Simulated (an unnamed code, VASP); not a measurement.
## One calculation of Ag, two programs

Contents of INCAR:

```
  PREC = Accurate
  ENCUT = 520
  EDIFF = 1E-7
  ISMEAR = -1
  SIGMA = 0.1
  LREAL = False
  LASPH = True
  NELM = 100
  ALGO = Normal
  ISIF = 2
  LWAVE = False
  LCHARG = False
  NBANDS = 12
```

KPOINTS

```
regular mesh
0
Gamma
  13 13 13
```

Contents of POSCAR:

```
Ag
1.0
    2.5366569828      0.0000000000      0.0000000000
    0.0000000000      2.5366569828      0.0000000000
    0.0000000000      0.0000000000      2.5366569828
Ag
1
Direct
    0.0000000000      0.0000000000      0.0000000000
```

Input for the unnamed code:

```yaml
crystal:
  lattice:
    - [2.5366569828, 0.0, 0.0]
    - [0.0, 2.5366569828, 0.0]
    - [0.0, 0.0, 2.5366569828]
  atoms:
    - { symbol: Ag, position: [0.0, 0.0, 0.0] }
hamiltonian:
  xc: lda
  pseudopotentials:
    kind: paw
    paw:
      Ag: "pseudopotentials/Ag.paw"
basis:
  ecutwfc: 420
  fft_grid_basis: typed
kpoints:
  mp_grid: { grid: [13, 13, 13], shift: [0, 0, 0] }
magnetization:
  spin_polarized: false
scf:
  occupations: { method: fermi_dirac, width: 0.1 }
  lower_state_search: "off"
output:
  stress: true
  write_density: true
  write_potential: true
  elf: true
  volumetric_format: npy
```

Alike in both runs: task single point; functional LDA; k mesh 13 × 13 × 13; occupations fermi-dirac, width 0.1 eV; no spin polarisation.

```csv
,VASP,unnamed code
version,VASP 6.6.1,unnamed code
potentials or method,"VASP PAW LDA potentials, release 64 (Ag), cutoff 520 eV","plane waves (420 eV) with PAW, scalar-relativistic"
valence electrons in the cell,11,19
```

```csv
,VASP,unnamed code,unnamed code less VASP
pressure (GPa),19.1,19.1,0.00
```

LDA's correlation is that of Perdew and Zunger in VASP and of Perdew and Wang (1992) in the unnamed code. VASP's potentials hold 11 valence electrons a cell and the unnamed code's 19, so a difference there can come from the potentials and not from the codes.
